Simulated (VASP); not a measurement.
Here is a VASP 6.6.1 calculation.

The input INCAR:

```
ALGO = Normal ; EDIFF = 1E-6
ENCUT = 400 ; GGA_COMPAT = F
ISIF = 2 ; ISMEAR = 0
LASPH = T ; LCHARG = F
LREAL = Auto ; LWAVE = F
NBANDS = 166 ; NELECT = 288.0
NELM = 120 ; PREC = Accurate
SIGMA = 0.01
```

KPOINTS

```
Automatic mesh
0
Gamma
  2 2 2
  0.5 0.5 0.5
```

POSCAR

```
CdGa15P16
1.0
   -5.3913102402     -5.3913102402      5.3913102402
    5.3913102402     -5.3913102402     -5.3913102402
    5.3913102402      5.3913102402      5.3913102402
Cd Ga P
1 15 16
Direct
    0.2506118448      0.0012577111      0.7507716256
   -0.0032288252      0.0010025873     -0.0003216792
    0.4994152070      0.7474200233      0.7504906338
    0.2503268149      0.7474499929     -0.0003447830
    0.0011089597      0.7518234868      0.2478826010
    0.7504120812      0.0011337545      0.2506176385
    0.4994159436      0.0009947868      0.4969390703
   -0.0032400200      0.2501329738      0.7505096242
    0.7504030425      0.5011164629      0.7506169735
    0.5038510963      0.5037242033      0.0040590119
    0.2504389423      0.5011233216      0.2506138058
    0.0011526190      0.4983785380      0.5013834415
    0.7477687960      0.7519483147      0.5014649479
    0.7531042320      0.2545217407      0.0040208963
    0.5038356711      0.2545433407      0.2532433170
    0.2503371452      0.2501168517      0.4969655509
    0.2503249780      0.7386662246      0.7505350703
   -0.0003300462      0.7503436801     -0.0022320199
    0.5010443637      0.4988552024      0.7505222153
    0.2503096249      0.4988460042      0.0012386069
    0.0032328988      0.5031515213      0.2526801615
    0.7524349791      0.7539203049      0.2526788626
    0.4975747740      0.7503596430      0.4998620950
   -0.0119119788      0.0010787399      0.7506128004
    0.7481588397      0.2517416266      0.7504867741
    0.5129267343      0.2635518271      0.0130737757
    0.2503061565      0.2517501858      0.2483720269
   -0.0003106720      0.2482544637      0.4998694538
    0.7524421160      0.5031561828      0.5034144156
    0.7481496326      0.0009794749      0.0012384676
    0.5010506267      0.0010074555      0.2483695335
    0.2502916008      0.0009732863      0.4881654691
```

Potentials or basis: VASP PAW LDA potentials, release 64 (Cd, Ga_d, P).

Command:

```sh
$ cat potpaw_LDA.64/Cd/POTCAR potpaw_LDA.64/Ga_d/POTCAR potpaw_LDA.64/P/POTCAR > POTCAR
$ mpirun -np 1 vasp_std > vasp.out
```

Predict the largest force.

0.046 eV/Å.

Forces in eV/Å, atoms in the order of the input:
```
Cd  -0.004  0.004 -0.003
Ga  -0.001 -0.002  0.003
Ga   0.003 -0.006 -0.002
Ga   0.004 -0.003 -0.002
Ga   0.001  0.001  0.002
Ga  -0.003  0.002 -0.001
Ga   0.002  0.002  0.005
Ga  -0.001 -0.003  0.003
Ga  -0.003  0.003  0.000
Ga  -0.002  0.002 -0.001
Ga  -0.003  0.003 -0.001
Ga   0.001 -0.003 -0.003
Ga  -0.004 -0.001  0.002
Ga   0.002  0.002 -0.002
Ga  -0.003  0.001 -0.002
Ga   0.004  0.002  0.003
P   -0.024  0.024  0.023
P    0.000 -0.001 -0.001
P    0.000  0.000  0.000
P    0.001  0.000  0.000
P    0.001  0.000  0.000
P    0.001 -0.001  0.002
P    0.003  0.001  0.000
P    0.024  0.026 -0.026
P   -0.001  0.000 -0.001
P    0.027 -0.026  0.025
P    0.000  0.000  0.001
P    0.000  0.001  0.000
P    0.001 -0.003  0.001
P   -0.002  0.000  0.000
P    0.001  0.000 -0.001
P   -0.024 -0.025 -0.025
```

Caveat: the cell carries a net charge on a neutralising background, which shifts energy and pressure.

Timing: a run of the LDA single point behind this (32 atoms in its input) took 15 min on one MPI rank of Intel Xeon Platinum 8259CL (Skylake/Cascade Lake). The host was shared with other jobs, which can slow a run.
